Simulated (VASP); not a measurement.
# InCo2N2 (P1) in VASP: single point with PBE

Aim: the single point of InCo2N2 with PBE.

Program: VASP 6.6.1. These are calculated values, not measurements. Logs are shortened: lines on timing, memory, paths and dates and some standing lists are left out, and cuts for length are marked.

## (1) The cell of the first run

The typed cell holds 5 atoms: a = 3.151 Å, b = 3.151 Å, c = 7.793 Å, α = 102.52°, β = 102.52°, γ = 60.21°.

## (2) Single point, PBE, collinear spin, ferromagnetic start

Contents of INCAR:

```
PREC = Accurate
ENCUT = 520
EDIFF = 1E-6
ISMEAR = 1
SIGMA = 0.1
LREAL = F
LASPH = T
NELM = 150
ALGO = Normal
ISIF = 2
LWAVE = F
LCHARG = T
ISPIN = 2
MAGMOM = 0 2 2 0 0
LORBIT = 11
LMAXMIX = 4
GGA = PE
LELF = T
LVHAR = T
NBANDS = 32
```

Contents of KPOINTS:

```
regular mesh
0
Gamma
  7 7 3
```

Contents of POSCAR:

```
InCo2N2
1.0
    2.7259591304     -1.5805455775      0.0000000000
    2.7259591304      1.5805455775      0.0000000000
   -1.9522687403      0.0000000000      7.5446777696
In Co N
1 2 2
Direct
    0.5255750000      0.4958820000      0.5044880000
    0.6393540000      0.6144400000      0.8863400000
    0.3653760000      0.3746560000      0.1105380000
    0.7178290000      0.7182390000      0.1576890000
    0.2694450000      0.2609910000      0.8405670000
```

Potentials or basis: VASP PAW PBE potentials, release 64 (In_d, Co, N).

Launch:

```
> cat potpaw_PBE.64/In_d/POTCAR potpaw_PBE.64/Co/POTCAR potpaw_PBE.64/N/POTCAR > POTCAR
> mpirun -np 1 vasp_std > vasp.out
```

OUTCAR:

```text
PREC = Accurate
   ENCUT = 520
   EDIFF = 1E-6
   ISMEAR = 1
   LREAL = F
   LASPH = T
   NELM = 150
   ISIF = 2
   ISPIN = 2
   LORBIT = 11
   GGA = PE

 ion  position               nearest neighbor table
   1  0.526  0.496  0.504-   2 2.88   3 2.97
   2  0.639  0.614  0.886-   5 1.80   5 1.85   5 1.91   4 2.05   3 2.45   3 2.50   3 2.51   1 2.88

   3  0.365  0.375  0.111-   4 1.84   4 1.85   4 1.88   5 2.04   2 2.45   2 2.50   2 2.51   1 2.97

   4  0.718  0.718  0.158-   3 1.84   3 1.85   3 1.88   2 2.05
   5  0.269  0.261  0.841-   2 1.80   2 1.85   2 1.91   3 2.04

  LATTYP: Found a base centered monoclinic cell.
 ALAT       =     5.4519182608
 B/A-ratio  =     0.5798126464
 C/A-ratio  =     1.4294365273
 COS(beta)  =    -0.2505101856

  Lattice vectors:

 A1 = (   2.7259591304,  -1.5805455775,   0.0000000000)
 A2 = (   2.7259591304,   1.5805455775,   0.0000000000)
 A3 = (  -1.9522687403,   0.0000000000,   7.5446777696)

Analysis of symmetry for initial positions (statically):
=====================================================================
 Subroutine PRICEL returns:
 Original cell was already a primitive cell.

 Routine SETGRP: Setting up the symmetry group for a
 base centered monoclinic supercell.

 Subroutine GETGRP returns: Found  1 space group operations
 (whereof  1 operations were pure point group operations)
 out of a pool of  4 trial point group operations.

The static configuration has the point symmetry C_1 .

Analysis of symmetry for dynamics (positions and initial velocities):
=====================================================================
 Subroutine PRICEL returns:
 Original cell was already a primitive cell.

 Routine SETGRP: Setting up the symmetry group for a
 base centered monoclinic supercell.

 Subroutine GETGRP returns: Found  1 space group operations
 (whereof  1 operations were pure point group operations)
 out of a pool of  4 trial point group operations.

The dynamic configuration has the point symmetry C_1 .

Analysis of structural, dynamic, and magnetic symmetry:
=====================================================================
 Subroutine PRICEL returns:
 Original cell was already a primitive cell.

 Routine SETGRP: Setting up the symmetry group for a
 base centered monoclinic supercell.

 Subroutine GETGRP returns: Found  1 space group operations
 (whereof  1 operations were pure point group operations)
 out of a pool of  4 trial point group operations.

The overall configuration has the point symmetry C_1 .

 Subroutine INISYM returns: Found  1 space group operations
 (whereof  1 operations are pure point group operations),
[... 135 lines left out ...]
  energy-cutoff  :      520.00
  volume of cell :       65.01
 maximum number of plane-waves:      1768
   NGX = 11   NGY = 11   NGZ = 29

 number of electron      41.0000000 magnetization       0.8962948

 Free energy of the ion-electron system (eV)
  ---------------------------------------------------
  ext. energy  EPLUGINS =         0.00000000
  ---------------------------------------------------
  free energy    TOTEN  =       -32.00510265 eV

  energy without entropy =      -32.00598398  energy(sigma->0) =      -32.00539643

 E-fermi :   7.7318     XC(G=0): -11.4373

 val. band max:        7.7310264668   @ k =  -0.4286   0.2857   0.3333
 cond. band min:       7.7333233816   @ k =  -0.4286   0.2857  -0.3333
 fundamental gap:      0.0022969148
 Fermi energy:         7.7317906416

 spin component 1

 k-point     1 :       0.0000    0.0000    0.0000
  band No.  band energies     occupation
      1      -8.9894      1.00000
      2      -7.9484      1.00000
      3      -7.0649      1.00000
      4      -6.9463      1.00000
      5      -6.9358      1.00000
      6      -6.6762      1.00000
[... 829 lines left out ...]
     31      18.0282      0.00000
     32      19.3545      0.00000

 [... further k-points ...]

 spin component 2

 k-point     1 :       0.0000    0.0000    0.0000
  band No.  band energies     occupation
      1      -8.9106      1.00000
      2      -7.8579      1.00000
      3      -7.0600      1.00000
      4      -6.9401      1.00000
      5      -6.9294      1.00000
      6      -6.6712      1.00000
[... 829 lines left out ...]
     31      18.0903      0.00000
     32      19.4421      0.00000

 [... further k-points ...]

------------------------ aborting loop because EDIFF is reached ----------------------------------------

  FORCE on cell =-STRESS in cart. coord.  units (eV):
  Direction    XX          YY          ZZ          XY          YZ          ZX
  --------------------------------------------------------------------------------------
  -------------------------------------------------------------------------------------
  Total       -0.9741101     -0.2339188     -0.7964671     -0.3559088     -0.0426914     -0.2119441
  in kB      -24.0060990     -5.7647269    -19.6282395     -8.7710646     -1.0520921     -5.2231784
  external PRESSURE =     -16.4663551 kB  Pullay stress =       0.0000000 kB

 VOLUME and BASIS-vectors are now :
 -----------------------------------------------------------------------------
  energy-cutoff  :      520.00
  volume of cell :       65.01
      direct lattice vectors                 reciprocal lattice vectors
     2.725959130 -1.580545577  0.000000000     0.183421679 -0.316346461  0.047462386
     2.725959130  1.580545577  0.000000000     0.183421679  0.316346461  0.047462386
    -1.952268740  0.000000000  7.544677770     0.000000000  0.000000000  0.132543765

 POSITION                                       TOTAL-FORCE (eV/Angst)
 -----------------------------------------------------------------------------------
      1.79955     -0.04693      3.80620        -0.011951      0.004429     -0.098742
      1.68742     -0.03938      6.68715        -0.693820      0.473438      0.339245
      1.80150      0.01467      0.83397        -0.174736     -0.260422     -0.212164
      3.60681      0.00065      1.18971         0.153815      0.109917     -0.285326
     -0.19507     -0.01336      6.34181         0.726692     -0.327363      0.256987
 -----------------------------------------------------------------------------------
    total drift:                               -0.000190      0.000284      0.000611

  FREE ENERGIE OF THE ION-ELECTRON SYSTEM (eV)
  ---------------------------------------------------
  free  energy   TOTEN  =       -32.0051026508 eV

  energy  without entropy=      -32.0059839822  energy(sigma->0) =      -32.00539643

 total charge

# of ion       s       p       d       tot
------------------------------------------
    1        0.974   0.493   9.856  11.323
    2        0.475   0.662   7.434   8.571
    3        0.472   0.655   7.423   8.550
    4        1.280   2.334   0.000   3.613
    5        1.279   2.340   0.000   3.619
--------------------------------------------------
tot          4.480   6.483  24.714  35.676

 magnetization (x)

# of ion       s       p       d       tot
------------------------------------------
    1        0.014  -0.001   0.001   0.014
    2        0.007   0.006   0.364   0.377
    3        0.006   0.005   0.359   0.370
    4        0.005   0.044   0.000   0.049
    5        0.005   0.045   0.000   0.050
--------------------------------------------------
tot          0.037   0.098   0.724   0.859
```

OSZICAR:

```text
N       E                     dE             d eps       ncg     rms          rms(c)
DAV:   1     0.374425293464E+03    0.37443E+03   -0.18544E+04  9496   0.167E+03
DAV:   2     0.115617794018E+02   -0.36286E+03   -0.33573E+03  9744   0.391E+02
DAV:   3    -0.374079467042E+02   -0.48970E+02   -0.46544E+02 11208   0.152E+02
DAV:   4    -0.396286040998E+02   -0.22207E+01   -0.22091E+01 11008   0.350E+01
DAV:   5    -0.397002977310E+02   -0.71694E-01   -0.71675E-01 13120   0.615E+00    0.317E+01
DAV:   6    -0.531052841763E+02   -0.13405E+02   -0.10687E+02 13040   0.137E+02    0.499E+01
DAV:   7    -0.315976004620E+02    0.21508E+02   -0.41233E+01 12192   0.996E+01    0.988E+00
DAV:   8    -0.319347893023E+02   -0.33719E+00   -0.67794E+00 13136   0.192E+01    0.645E+00
DAV:   9    -0.331020757495E+02   -0.11673E+01   -0.11215E+01 13480   0.318E+01    0.155E+01
DAV:  10    -0.319776960085E+02    0.11244E+01   -0.88884E+00 12928   0.246E+01    0.166E+00
DAV:  11    -0.320009506312E+02   -0.23255E-01   -0.12383E-01 11072   0.330E+00    0.859E-01
DAV:  12    -0.320056840726E+02   -0.47334E-02   -0.25194E-02 12160   0.145E+00    0.546E-01
DAV:  13    -0.320051339112E+02    0.55016E-03   -0.56571E-03 13288   0.893E-01    0.282E-01
DAV:  14    -0.320051142616E+02    0.19650E-04   -0.19145E-03 14936   0.489E-01    0.960E-02
DAV:  15    -0.320051070999E+02    0.71618E-05   -0.24127E-04 12584   0.152E-01    0.470E-02
DAV:  16    -0.320051038741E+02    0.32258E-05   -0.52780E-05 12840   0.508E-02    0.164E-02
DAV:  17    -0.320051023160E+02    0.15581E-05   -0.95537E-06 12728   0.269E-02    0.896E-03
DAV:  18    -0.320051026508E+02   -0.33476E-06   -0.23000E-06  7080   0.141E-02
   1 F= -.32005103E+02 E0= -.32005396E+02  d E =0.881331E-03  mag=     0.8963
```

It took 4.6 min on 1 thread of Intel Xeon Platinum 8175M at 2.50GHz (Skylake/Cascade Lake), shared host; peak memory 0.38 GiB.

Results:

```yaml
Free_energy: -32.0051 eV
Pressure: -1.6 GPa
Largest_force: 0.906 eV/Å
Net_moment: 0.90 μB per cell
Site_moments: In +0.01; Co +0.38, +0.37; N +0.05 μB
Valence_electrons_inside_the_program's_atomic_spheres: In 11.32; Co 8.57, 8.55; N 3.61, 3.62
```

Forces on the atoms (eV/Å):
```
In  -0.012  0.004 -0.099
Co  -0.694  0.473  0.339
Co  -0.175 -0.260 -0.212
N    0.154  0.110 -0.285
N    0.727 -0.327  0.257
```

Caveat: spin-orbit coupling is left out, which moves the levels of the heavy elements. With open d or f shells a metallic result of PBE can be an artefact of self-interaction; +U or a hybrid may open a gap.
